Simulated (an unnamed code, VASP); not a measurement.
# AlGa5Sb6: VASP beside the unnamed code

POSCAR

```
AlGa5Sb6
1.0
    4.3982387000      0.0000000000      0.0000000000
    0.0000000000      4.3982387000      0.0000000000
    0.0000000000      0.0000000000     18.6313789000
Al Ga Sb
1 5 6
Direct
    0.0000000000      0.0000000000      0.0000000000
    0.0000000000      0.0000000000      0.6665620000
    0.5000000000      0.5000000000      0.8330260000
    0.5000000000      0.5000000000      0.1669740000
    0.0000000000      0.0000000000      0.3334380000
    0.5000000000      0.5000000000      0.5000000000
    0.5000000000      0.0000000000      0.7498030000
    0.0000000000      0.5000000000      0.9165410000
    0.5000000000      0.0000000000      0.0834590000
    0.0000000000      0.5000000000      0.2501970000
    0.5000000000      0.0000000000      0.4167210000
    0.0000000000      0.5000000000      0.5832790000
```

INCAR.step1

```
SYSTEM = AlGa5Sb6
PREC = Accurate
ENCUT = 520
ISMEAR = 0
SIGMA = 0.1
LREAL = .False.
LASPH = .True.
NELM = 100
NBANDS = 61
GGA = PE
ALGO = Normal
EDIFF = 1E-4
LWAVE = .True.
LCHARG = .False.
```

File INCAR.step2:

```
SYSTEM = AlGa5Sb6
PREC = Accurate
ENCUT = 520
EDIFF = 1E-7
ISMEAR = 0
SIGMA = 0.1
LREAL = .False.
LASPH = .True.
NELM = 100
ALGO = Normal
ISIF = 2
LWAVE = .False.
LCHARG = .False.
METAGGA = R2SCAN
LMIXTAU = .True.
NBANDS = 61
ISTART = 1
```

KPOINTS

```
regular mesh
0
Gamma
  8 8 2
  0 0 0
```

Input for the unnamed code:

```yaml
crystal:
  lattice:
    - [4.3982387, 0.0, 0.0]
    - [0.0, 4.3982387, 0.0]
    - [0.0, 0.0, 18.6313789]
  atoms:
    - { symbol: Al, position: [0.0, 0.0, 0.0] }
    - { symbol: Ga, position: [0.0, 0.0, 0.666562] }
    - { symbol: Ga, position: [0.5, 0.5, 0.833026] }
    - { symbol: Ga, position: [0.5, 0.5, 0.166974] }
    - { symbol: Ga, position: [0.0, 0.0, 0.333438] }
    - { symbol: Ga, position: [0.5, 0.5, 0.5] }
    - { symbol: Sb, position: [0.5, 0.0, 0.749803] }
    - { symbol: Sb, position: [0.0, 0.5, 0.916541] }
    - { symbol: Sb, position: [0.5, 0.0, 0.083459] }
    - { symbol: Sb, position: [0.0, 0.5, 0.250197] }
    - { symbol: Sb, position: [0.5, 0.0, 0.416721] }
    - { symbol: Sb, position: [0.0, 0.5, 0.583279] }
basis:
  ecutwfc: 500
kpoints:
  mp_grid: { grid: [8, 8, 2] }
  band_path:
    path:
      - [[0.0, 0.0, 0.0], [0.0, 0.5, 0.0], [0.5, 0.5, 0.0], [0.0, 0.0, 0.0], [0.0, 0.0, 0.5], [0.0, 0.5, 0.5], [0.5, 0.5, 0.5], [0.0, 0.0, 0.5]]
      - [[0.0, 0.5, 0.0], [0.0, 0.5, 0.5]]
      - [[0.5, 0.5, 0.0], [0.5, 0.5, 0.5]]
    npoints: 10
hamiltonian:
  xc: r2scan
scf:
  occupations: { method: gaussian, width: 0.1 }
  n_extra_bands: 30
output:
  forces: true
  stress: true
  eigenvalues: true
  populations: true
  dos: { projected: true, de: 0.02, nscf_kmesh: { grid: [10, 10, 3] } }
  bader: false
  write_density: true
  write_potential: true
  elf: true
  volumetric_format: npy
```

Alike in both runs: task single point; functional r2SCAN; k mesh 8 × 8 × 2; occupations gaussian, width 0.1 eV; no spin polarisation.

|  | VASP | unnamed code |
| --- | --- | --- |
| version | VASP 6.6.1 | unnamed code |
| potentials or method | VASP PAW PBE potentials, release 64 (Al, Ga_d, Sb) | scalar-relativistic, plane waves, PAW |
| plane-wave cutoff (eV) | 520 | 500 |
| valence electrons in the cell | 98 | 158 |

```tsv
	VASP	unnamed code	unnamed code less VASP
gap on the k mesh at the Fermi level (eV)	0.33	0.35	+0.015
least direct gap on the mesh (eV)	0.33	0.35	+0.015
pressure (GPa)	-1.7	-1.8	-0.09
rms of the force components (eV/Å)	0.017	0.015	-0.0022
```

VASP's potentials were made for PBE, not for r2SCAN. Atom by atom the forces differ by 0.004 eV/Å (rms over components). VASP's potentials hold 98 valence electrons a cell and the unnamed code's 158, so a difference there can come from the potentials and not from the codes.

Neither program's run includes spin-orbit coupling.

How long it took:

|  | VASP | unnamed code |
| --- | --- | --- |
| wall time | not given | 106 s |
| run on | 1 core | 4 threads |
| processor | virtual AMD Turin | Intel Xeon 6975P-C (Granite Rapids) |
| launch command | `mpirun -np 1 vasp_std > vasp.out` | `dft run input.yaml --threads 4 --pin off --max-ram 8192MiB --backend cpu --events-out ev --progress --plain --runs-dir out` |

Each time is that of a single run on a host shared with other jobs, which can slow it. A run may also have computed things that aren't shown. The unnamed code was a development build.
